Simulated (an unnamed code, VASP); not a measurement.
One calculation of TiH3, two programs

The input INCAR:

```
ALGO = Normal
EDIFF = 1E-6
EDIFFG = -0.025
ENCUT = 600
GGA = PE
IBRION = 2
ISIF = 3
ISMEAR = 0
LASPH = True
LCHARG = False
LREAL = False
LWAVE = False
NELM = 80
NSW = 80
PREC = Accurate
SIGMA = 0.2
```

The input KPOINTS:

```
k-points
0
Gamma
  6 6 4
```

File POSCAR:

```
TiH3
1.0
    3.1895118718      0.0391522766      0.0206616664
   -1.5608490698      2.7365478425     -0.0039767743
    0.0364546466      0.0129451817      5.5240918826
Ti H
2 6
Direct
    0.3137800082      0.6515706340      0.2523364140
    0.6486642826      0.3211001327      0.7640391262
    0.3654219338      0.6817448759      0.5912658026
    0.3468413395      0.7069876343      0.9020199692
    0.6314307530      0.2867578291      0.4153458058
    0.7055422019      0.3331194356      0.0925321003
   -0.0013552061      0.0104892512      0.2458086534
   -0.0103253127      0.0082302072      0.7366521285
```

Input for the unnamed code:

```yaml
crystal:
  lattice:
    - [3.1895118718, 0.0391522766, 0.0206616664]
    - [-1.5608490698, 2.7365478425, -0.0039767743]
    - [0.0364546466, 0.0129451817, 5.5240918826]
  atoms:
    - { symbol: Ti, position: [0.3137800082, 0.651570634, 0.252336414] }
    - { symbol: Ti, position: [0.6486642826, 0.3211001327, 0.7640391262] }
    - { symbol: H, position: [0.3654219338, 0.6817448759, 0.5912658026] }
    - { symbol: H, position: [0.3468413395, 0.7069876343, 0.9020199692] }
    - { symbol: H, position: [0.631430753, 0.2867578291, 0.4153458058] }
    - { symbol: H, position: [0.7055422019, 0.3331194356, 0.0925321003] }
    - { symbol: H, position: [-0.0013552061, 0.0104892512, 0.2458086534] }
    - { symbol: H, position: [-0.0103253127, 0.0082302072, 0.7366521285] }
basis:
  ecutwfc: 420
kpoints:
  mp_grid: { grid: [6, 6, 4] }
hamiltonian:
  xc: pbe
scf:
  occupations: { method: gaussian, width: 0.2 }
  lower_state_search: "off"
output:
  forces: true
  stress: true
  eigenvalues: true
relax:
  adjacent_minimum: "off"
  f_tol: 0.025
  max_steps: 60
  cell: { stress_tol: 0.25 }
```

Change from the starting cell: cell x1, atoms moved at random (sigma 0.05 Å) and cell strained at random (1.5 %), then relaxed without symmetry.

Alike in both runs: task relaxation of cell and atoms; functional PBE; k mesh 6 × 6 × 4; occupations gaussian, width 0.2 eV; no spin polarisation.

|  | VASP | unnamed code |
| --- | --- | --- |
| version | VASP 6.6.1 | unnamed code |
| potentials or method | VASP PAW PBE potentials, release 64 (Ti_sv, H), cutoff 600 eV | scalar-relativistic, plane waves, PAW |
| valence electrons in the cell | 30 | 30 |

|  | VASP | unnamed code | unnamed code less VASP |
| --- | --- | --- | --- |
| gap on the k mesh at the Fermi level, each at its own relaxed structure (eV) | none | none | - |
| relaxed volume (Å³/atom) | 6.07 | 6.06 | -0.006 |
| relaxed length of the cell vector where the two differ most (Å) | 5.588 | 5.583 | -0.0057 |

A gap of «none» marks a metal or a gap that the smearing closes.

The k mesh is coarse, so the values compare programs but aren't converged.

Time and hardware:

- unnamed code: 8.6 s of wall time on 4 threads of an Intel Xeon Platinum 8488C (Sapphire Rapids), started by `dft run input.yaml --threads 4 --pin off --max-ram 8192MiB --backend cpu --events-out ev --progress --plain --runs-dir out`.

Each time is that of a single run on a host shared with other jobs, which can slow it. The unnamed code's time covers its whole relaxation, of 5 steps. The unnamed code was a development build.
